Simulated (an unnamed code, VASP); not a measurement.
## Two plane-wave programs on GaN

The input POSCAR:

```
GaN
1.0
    2.2535006075     -2.2535006075      0.0000000000
    2.2535006075      0.0000000000     -2.2535006075
   11.2675030375      7.8872521262      7.8872521262
Ga N
6 6
Direct
    0.6354333333      0.6354333333      0.0624666667
   -0.4479000000     -0.4479000000      0.8958000000
    0.2187666667      0.2187666667      0.2291333333
    0.3854333333      0.3854333333      0.5624666667
   -0.1979000000     -0.1979000000      0.3958000000
   -0.0312333333     -0.0312333333      0.7291333333
    0.4479333333      0.4479333333      0.4374666667
    0.8646000000      0.8646000000      0.2708000000
    0.0312666667      0.0312666667      0.6041333333
    0.1979333333      0.1979333333      0.9374666667
   -0.3854000000     -0.3854000000      0.7708000000
    0.2812666667      0.2812666667      0.1041333333
```

The input INCAR.step1:

```
SYSTEM = GaN
  PREC = Accurate
  ENCUT = 520
  ISMEAR = 0
  SIGMA = 0.05
  LREAL = .False.
  LASPH = .True.
  NELM = 60
  NBANDS = 66
  GGA = PE
  ALGO = Normal
  EDIFF = 1E-4
  LWAVE = .True.
  LCHARG = .False.
```

The input INCAR.step2:

```
SYSTEM = GaN
  PREC = Accurate
  ENCUT = 520
  EDIFF = 1E-7
  ISMEAR = 0
  SIGMA = 0.05
  LREAL = .False.
  LASPH = .True.
  NELM = 60
  ALGO = Normal
  ISIF = 2
  LWAVE = .False.
  LCHARG = .False.
  METAGGA = R2SCAN
  LMIXTAU = .True.
  NBANDS = 66
  ISTART = 1
```

The input KPOINTS:

```
regular mesh
0
Gamma
  10 10 2
  0 0 0
```

Input for the unnamed code:

```yaml
crystal:
  lattice:
    - [2.2535006075, -2.2535006075, 0.0]
    - [2.2535006075, 0.0, -2.2535006075]
    - [11.2675030375, 7.8872521262, 7.8872521262]
  atoms:
    - { symbol: Ga, position: [0.6354333333, 0.6354333333, 0.0624666667] }
    - { symbol: Ga, position: [-0.4479, -0.4479, 0.8958] }
    - { symbol: Ga, position: [0.2187666667, 0.2187666667, 0.2291333333] }
    - { symbol: Ga, position: [0.3854333333, 0.3854333333, 0.5624666667] }
    - { symbol: Ga, position: [-0.1979, -0.1979, 0.3958] }
    - { symbol: Ga, position: [-0.0312333333, -0.0312333333, 0.7291333333] }
    - { symbol: "N", position: [0.4479333333, 0.4479333333, 0.4374666667] }
    - { symbol: "N", position: [0.8646, 0.8646, 0.2708] }
    - { symbol: "N", position: [0.0312666667, 0.0312666667, 0.6041333333] }
    - { symbol: "N", position: [0.1979333333, 0.1979333333, 0.9374666667] }
    - { symbol: "N", position: [-0.3854, -0.3854, 0.7708] }
    - { symbol: "N", position: [0.2812666667, 0.2812666667, 0.1041333333] }
basis:
  ecutwfc: 500
kpoints:
  mp_grid: { grid: [10, 10, 2] }
hamiltonian:
  xc: r2scan
scf:
  occupations: { method: gaussian, width: 0.05 }
output:
  forces: true
  stress: true
  eigenvalues: true
```

Alike in both runs: task single point; functional r2SCAN; k mesh 10 × 10 × 2; occupations gaussian, width 0.05 eV; no spin polarisation.

|  | VASP | unnamed code |
| --- | --- | --- |
| version | VASP 6.6.1 | unnamed code |
| potentials or method | VASP PAW PBE potentials, release 64 (Ga_d, N), cutoff 520 eV | scalar-relativistic, plane waves, PAW |
| valence electrons in the cell | 108 | 108 |

```csv
,VASP,unnamed code,unnamed code less VASP
gap on the k mesh at the Fermi level (eV),1.52,1.52,+0.005
least direct gap on the mesh (eV),1.52,1.52,+0.005
pressure (GPa),-1.0,-2.0,-1.01
"traceless stress, the component that is largest in VASP (GPa)",4.24,4.25,+0.004
rms of the force components (eV/Å),0.206,0.202,-0.0037
```

VASP's potentials were made for PBE, not for r2SCAN. Atom by atom the forces differ by 0.012 eV/Å (rms over components).

How long it took:

- unnamed code: 56 s of wall time on 2 threads of an Arm Neoverse V1, started by `dft run input.yaml --threads 2 --pin off --max-ram 5120MiB --backend cpu --events-out ev --progress --plain --runs-dir out`.

Each run was timed once on a shared host, so it is rough. A time includes anything else that the run computed. The unnamed code was a development build.
